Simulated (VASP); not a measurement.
Wanted: the native input for a VASP 6.6.1 run.

```yaml
Task: single point
Functional: PBE
Potentials_or_basis: VASP PAW PBE potentials, release 64 (V_sv)
Cutoff: 500 eV
k_mesh: 20 × 20 × 20
Occupations: fermi-dirac, width 0.08 eV
Spin: no spin polarisation
Dipole_correction: no
Further_INCAR_settings: ALGO = Normal; EDIFF = 1e-06; NBANDS = 12
```

The structure of V lies in POSCAR:

```
V
1.0
    1.8949493963      0.0000000000      0.0000000000
    0.0000000000      1.8949493963      0.0000000000
    0.0000000000      0.0000000000      1.8949493963
V
1
Direct
    0.0000000000      0.0000000000      0.0000000000
```

This isn't the form of V at room conditions, which is bcc.

One way to write it, as run:

INCAR

```
SYSTEM = V
  PREC = Accurate
  ENCUT = 500
  EDIFF = 1E-6
  ISMEAR = -1
  SIGMA = 0.08
  LREAL = .FALSE.
  LASPH = .TRUE.
  NELM = 120
  ALGO = Normal
  ISIF = 2
  LWAVE = .FALSE.
  LCHARG = .FALSE.
  GGA = PE
  NBANDS = 12
  GGA_COMPAT = .FALSE.
```

KPOINTS

```
regular mesh
0
G
  20 20 20
  0 0 0
```

Potentials or basis: VASP PAW PBE potentials, release 64 (V_sv).

Command:

```bash
$ cat potpaw_PBE.64/V_sv/POTCAR > POTCAR
$ mpirun -np 1 vasp_std > vasp.out
```

Results of the run:

```
Pressure               : 502.7 GPa
Band gap on the k mesh : zero (an odd number of electrons rules out a gap without spin polarisation)
```

Caveat: atoms lie so close that the PAW spheres overlap strongly, which falsifies energies and pressures; the cell stands under pressure.

It took 13 s on 1 thread of Intel Xeon 8481C, on a shared host, peak memory 0.13 GiB.
